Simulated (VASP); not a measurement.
# Ti (P6/mmm) in VASP: further runs, part 2 of 2

VASP 6.6.1. The steps go on from the part before.

**3. Single point, BLYP**

Input file INCAR:

```
PREC     = Accurate       # precision mode
ENCUT    = 520            # plane-wave cutoff, eV
EDIFF    = 1E-6           # SCF threshold, eV
ISMEAR   = -1             # smearing method
SIGMA    = 0.15           # smearing width, eV
LREAL    = False          # projectors in reciprocal space
LASPH    = True           # aspherical terms in the spheres
NELM     = 100            # most SCF steps
ALGO     = Normal         # electronic algorithm
ISIF     = 2              # what is computed and relaxed
LWAVE    = False          # write WAVECAR
LCHARG   = False          # write CHGCAR
GGA      = B5             # functional
ALDAX    = 1.0          
AGGAX    = 1.0          
AGGAC    = 1.0          
ALDAC    = 0.0          
ISYM     = 0            
NBANDS   = 25             # bands
```

Input file KPOINTS:

```
Automatic mesh
0
Gamma
  6 6 8
  0.5 0.5 0.5
```

Input file POSCAR:

```
Ti
1.0
    4.6000000000      0.0000000000      0.0000000000
   -2.3000000000      3.9837168574      0.0000000000
    0.0000000000      0.0000000000      2.8200000000
Ti
3
Direct
    0.0000000000      0.0000000000      0.0000000000
    0.3333330000      0.6666670000      0.5000000000
    0.6666670000      0.3333330000      0.5000000000
```

Potentials or basis: VASP PAW PBE potentials, release 64 (Ti_sv).

Run with:

```sh
$ cat potpaw_PBE.64/Ti_sv/POTCAR > POTCAR
$ mpirun -np 1 vasp_std > vasp.out
```

OUTCAR:

```text
PREC = Accurate
   ENCUT = 520
   EDIFF = 1E-6
   ISMEAR = -1
   LREAL = False
   LASPH = True
   NELM = 100
   ISIF = 2
   GGA = B5
   ISYM = 0

 ion  position               nearest neighbor table
   1  0.000  0.000  0.000-
   2  0.333  0.667  0.500-   3 2.66   3 2.66   3 2.66
   3  0.667  0.333  0.500-   2 2.66   2 2.66   2 2.66

IMPORTANT INFORMATION: All symmetrisations will be switched off!
NOSYMM: (Re-)initialisation of all symmetry stuff for point group C_1.

----------------------------------------------------------------------------------------

                                     Primitive cell

  volume of cell :      51.6768

  direct lattice vectors                    reciprocal lattice vectors
     4.600000000  0.000000000  0.000000000     0.217391304  0.125510928  0.000000000
    -2.300000000  3.983716857  0.000000000     0.000000000  0.251021856  0.000000000
     0.000000000  0.000000000  2.820000000     0.000000000  0.000000000  0.354609929

  length of vectors
     4.600000000  4.600000000  2.820000000     0.251021856  0.251021856  0.354609929

  position of ions in fractional coordinates (direct lattice)
     0.000000000  0.000000000  0.000000000
     0.333333000  0.666667000  0.500000000
     0.666667000  0.333333000  0.500000000

  ion indices of the primitive-cell ions
   primitive index   ion index
                 1           1
                 2           2
                 3           3

----------------------------------------------------------------------------------------

 KPOINTS: Automatic mesh

Automatic generation of k-mesh.
 Grid dimensions read from file:
 generate k-points for:    6    6    8

 Generating k-lattice:

  Cartesian coordinates                     Fractional coordinates (reciprocal lattice)
     0.036231884  0.020918488  0.000000000     0.166666667  0.000000000  0.000000000
     0.000000000  0.041836976  0.000000000     0.000000000  0.166666667  0.000000000
     0.000000000  0.000000000  0.044326241     0.000000000  0.000000000  0.125000000

  Length of vectors
     0.041836976  0.041836976  0.044326241

  Shift w.r.t. Gamma in fractional coordinates (k-lattice)
     0.500000000  0.500000000  0.500000000

 Subroutine IBZKPT returns following result:
 ===========================================

 Found    432 irreducible k-points:

 Following reciprocal coordinates:
            Coordinates               Weight
  0.083333  0.083333  0.062500      2.000000
 -0.083333  0.166667  0.062500      2.000000
 -0.166667  0.083333  0.062500      2.000000
 -0.083333 -0.083333  0.062500      2.000000
  0.083333 -0.166667  0.062500      2.000000
  0.166667 -0.083333  0.062500      2.000000
[... 16 lines left out ...]
  0.083333  0.500000  0.062500      2.000000
  0.500000 -0.416667  0.062500      2.000000
 [... further k-points ...]
   k-points           NKPTS =    432   k-points in BZ     NKDIM =    432   number of bands    NBANDS=     25
   number of dos      NEDOS =    301   number of ions     NIONS =      3
   total plane-waves  NPLWV =  31104
   dimension x,y,z NGX =    36 NGY =   36 NGZ =   24
   dimension x,y,z NGXF=    72 NGYF=   72 NGZF=   48
   ions per type =               3
   NGX,Y,Z   is equivalent  to a cutoff of  13.01, 13.01, 14.15 a.u.
   NGXF,Y,Z  is equivalent  to a cutoff of  26.02, 26.02, 28.30 a.u.
 SYSTEM =  unknown system
   PREC   = accura    normal or accurate (medium, high low for compatibility)
   ISTART =      0    job   : 0-new  1-cont  2-samecut
   ICHARG =      2    charge: 1-file 2-atom 10-const
   ISPIN  =      1    spin polarized calculation?
   LNONCOLLINEAR =      F non collinear calculations
   LSORBIT =      F    spin-orbit coupling
   LASPH  =      T    aspherical Exc in radial PAW
   ENCUT  =  520.0 eV  38.22 Ry    6.18 a.u.   8.55  8.55  5.24*2*pi/ulx,y,z
   NELM   =    100;   NELMIN=  2; NELMDL= -5     # of ELM steps
   EDIFF  = 0.1E-05   stopping-criterion for ELM
   LREAL  =      F    real-space projection
   EDIFFG = 0.1E-04   stopping-criterion for IOM
   NSW    =      0    number of steps for IOM
   IBRION =     -1    ionic relax: 0-MD 1-quasi-New 2-CG
   NFREE  =      0    steps in history (QN), initial steepest desc. (CG)
   ISIF   =      2    stress and relaxation
   ISYM   =      0    0-nonsym 1-usesym 2-fastsym
   POTIM  = 0.5000    time-step for ionic-motion
   TEBEG  =    0.0;   TEEND  =   0.0 temperature during run
   PSTRESS=    0.0 pullay stress
   NELECT =      36.0000    total number of electrons
   NUPDOWN=      -1.0000    fix difference up-down
   EMIN   =  10.00;   EMAX   =-10.00  energy-range for DOS
   EFERMI =   0.00;   METHOD = LEGACY
   ISMEAR =    -1;   SIGMA  =   0.15  broadening in eV -4-tet -1-fermi 0-gaus
   EFERMI_NEDOS =   21; number of points for ismear=-14 and -15
   IALGO  =     38    algorithm
   IMIX   =      4    mixing-type and parameters
     AMIX     =   0.40;   BMIX     =  1.00
     AMIX_MAG =   1.60;   BMIX_MAG =  1.00
  volume/ion in A,a.u.               =      17.23       116.24
  Fermi-wavevector in a.u.,A,eV,Ry     =   1.451255  2.742475 28.655807  2.106142
  Thomas-Fermi vector in A             =   2.568774
   LORBIT       =      0    0 simple, 1 ext, 2 COOP (PROOUT), +10 PAW based schemes
   GGA     = B5    functional components
   LHFCALC =     F    Hartree Fock is set to
   AEXX    =    0.0000 exact exchange contribution
   IVDW    =     0    specifies the selected vdW correction
   LEPSILON=     F    determine dielectric tensor
   LRPA    =     F    only Hartree local field effects (RPA)
 non-spin polarized calculation
  energy-cutoff  :      520.00
  volume of cell :       51.68
 maximum number of plane-waves:      1413
 NGX is ok and might be reduce to    36

 number of electron      35.9999981 magnetization

 Free energy of the ion-electron system (eV)
  ---------------------------------------------------
  ext. energy  EPLUGINS =         0.00000000
  ---------------------------------------------------
  free energy    TOTEN  =       -20.43286451 eV

  energy without entropy =      -20.15161794  energy(sigma->0) =      -20.29224123

 E-fermi :   8.7268     XC(G=0): -10.9988

 val. band max:        8.7232122932   @ k =   0.4167   0.4167   0.3125
 cond. band min:       8.7289930989   @ k =  -0.2500  -0.2500   0.0625
 fundamental gap:      0.0057808057
 Fermi energy:         8.7268350946

 k-point     1 :       0.0833    0.0833    0.0625
  band No.  band energies     occupation
      1     -47.8574      2.00000
      2     -47.6323      2.00000
      3     -47.4886      2.00000
      4     -24.3899      2.00000
      5     -24.3878      2.00000
      6     -24.2045      2.00000
[... 17 lines left out ...]
     24      10.2721      0.00007
     25      11.0835      0.00000

 k-point     2 :      -0.0833    0.1667    0.0625
  band No.  band energies     occupation
      1     -47.8574      2.00000
      2     -47.6323      2.00000
      3     -47.4886      2.00000
      4     -24.3899      2.00000
      5     -24.3878      2.00000
      6     -24.2045      2.00000
[... 17 lines left out ...]
     24      10.2721      0.00007
     25      11.0770      0.00000

 k-point     3 :      -0.1667    0.0833    0.0625
  band No.  band energies     occupation
      1     -47.8574      2.00000
      2     -47.6323      2.00000
      3     -47.4886      2.00000
      4     -24.3899      2.00000
      5     -24.3878      2.00000
      6     -24.2045      2.00000
[... 552 lines left out ...]
 k-point    23 :       0.0833    0.5000    0.0625
  band No.  band energies     occupation
      1     -47.8458      2.00000
      2     -47.5958      2.00000
      3     -47.5378      2.00000
      4     -24.4953      2.00000
      5     -24.3223      2.00000
      6     -24.1801      2.00000
[... 17 lines left out ...]
     24      10.8220      0.00000
     25      11.2818      0.00000

 k-point    24 :       0.5000   -0.4167    0.0625
  band No.  band energies     occupation
      1     -47.8458      2.00000
      2     -47.5958      2.00000
      3     -47.5378      2.00000
      4     -24.4953      2.00000
      5     -24.3223      2.00000
      6     -24.1801      2.00000
[... 17 lines left out ...]
     24      10.8220      0.00000
     25      11.2818      0.00000

 [... further k-points ...]

------------------------ aborting loop because EDIFF is reached ----------------------------------------

  FORCE on cell =-STRESS in cart. coord.  units (eV):
  Direction    XX          YY          ZZ          XY          YZ          ZX
  --------------------------------------------------------------------------------------
  -------------------------------------------------------------------------------------
  Total        0.6736802      0.6736556      0.9921799     -0.0000232     -0.0000012      0.0000029
  in kB       20.8866584     20.8858945     30.7613650     -0.0007196     -0.0000364      0.0000896
  external PRESSURE =      24.1779726 kB  Pullay stress =       0.0000000 kB

 VOLUME and BASIS-vectors are now :
 -----------------------------------------------------------------------------
  energy-cutoff  :      520.00
  volume of cell :       51.68
      direct lattice vectors                 reciprocal lattice vectors
     4.600000000  0.000000000  0.000000000     0.217391304  0.125510928  0.000000000
    -2.300000000  3.983716857  0.000000000     0.000000000  0.251021856  0.000000000
     0.000000000  0.000000000  2.820000000     0.000000000  0.000000000  0.354609929

 POSITION                                       TOTAL-FORCE (eV/Angst)
 -----------------------------------------------------------------------------------
      0.00000      0.00000      0.00000         0.000001      0.000001     -0.000000
     -0.00000      2.65581      1.41000         0.000010     -0.000008     -0.000001
      2.30000      1.32790      1.41000        -0.000011      0.000007      0.000001
 -----------------------------------------------------------------------------------
    total drift:                               -0.000004      0.000008     -0.000001

  FREE ENERGIE OF THE ION-ELECTRON SYSTEM (eV)
  ---------------------------------------------------
  free  energy   TOTEN  =       -20.4328645115 eV

  energy  without entropy=      -20.1516179430  energy(sigma->0) =      -20.29224123
```

Run time: 14 min. Hardware: 1 thread of Oxide Virtual Turin-like, shared host; peak memory 0.47 GiB.

What came out:

| Quantity | Value |
| --- | --- |
| Free energy | -20.4329 eV |
| Pressure | 2.4 GPa |
| Band gap on the k mesh | zero (bands 18 and 19 overlap by 0.23 eV) |

Stress tensor (GPa, compression positive):
```
2.09 0.00 0.00
0.00 2.09 0.00
0.00 0.00 3.08
```

Caveat: the PAW data sets were made with another functional, which shifts forces and pressure a little.

**4. Single point, PBEsol**

Input file INCAR:

```
PREC     = Accurate       # precision mode
ENCUT    = 520            # plane-wave cutoff, eV
EDIFF    = 1E-6           # SCF threshold, eV
ISMEAR   = -1             # smearing method
SIGMA    = 0.15           # smearing width, eV
LREAL    = F              # projectors in reciprocal space
LASPH    = T              # aspherical terms in the spheres
NELM     = 60             # most SCF steps
ALGO     = Normal         # electronic algorithm
ISIF     = 2              # what is computed and relaxed
LWAVE    = F              # write WAVECAR
LCHARG   = F              # write CHGCAR
GGA      = PS             # functional
NBANDS   = 25             # bands
ISYM     = 0
```

KPOINTS is that of step 3.

POSCAR is that of step 3.

Run with:

```sh
$ cat potpaw_PBE.64/Ti_sv/POTCAR > POTCAR
$ mpirun -np 1 vasp_std > vasp.out
```

It took 11 min on 1 thread of Oxide Virtual Turin-like, shared host; peak memory 0.47 GiB.

The run converged. Its results:

```yaml
Free_energy: -25.1411 eV
Pressure: -4.8 GPa
Band_gap_on_the_k_mesh: zero (bands 18 and 19 overlap by 0.15 eV)
```

Stress tensor (GPa, compression positive):
```
-5.11  0.00  0.00
 0.00 -5.11  0.00
 0.00  0.00 -4.03
```

Levels at points of the mesh, in eV from the Fermi level:
```csv
k point,band 16,band 17,band 18,band 19,band 20,band 21
"(0.08, 0.08, 0.06)",-0.98,-0.49,-0.47,0.27,0.76,1.14
```

Caveat: the cell stands under tension; the PAW data sets were made with another functional, which shifts forces and pressure a little.

**5. The runs side by side**

| level | potentials or basis | gap on the mesh (eV) | pressure (GPa) |
| --- | --- | --- | --- |
| LDA | VASP PAW LDA potentials, release 64 (Ti_sv) | none | -8.8 |
| BLYP | VASP PAW PBE potentials, release 64 (Ti_sv) | none | 2.4 |
| PBEsol | VASP PAW PBE potentials, release 64 (Ti_sv) | none | -4.8 |

Alike in all rows: task single point; no spin polarisation; cell as given; k mesh 6 × 6 × 8, shifted; cutoff (eV) 520; smearing fermi-dirac 0.15 eV.

Caveats: the cell stands under tension (at least some runs); the PAW data sets were made with another functional, which shifts forces and pressure a little (at least some runs).

Absolute energies hang on the potentials; compare differences alone.

The gap in the log of VASP goes by the Fermi energy; the results here count the filled bands.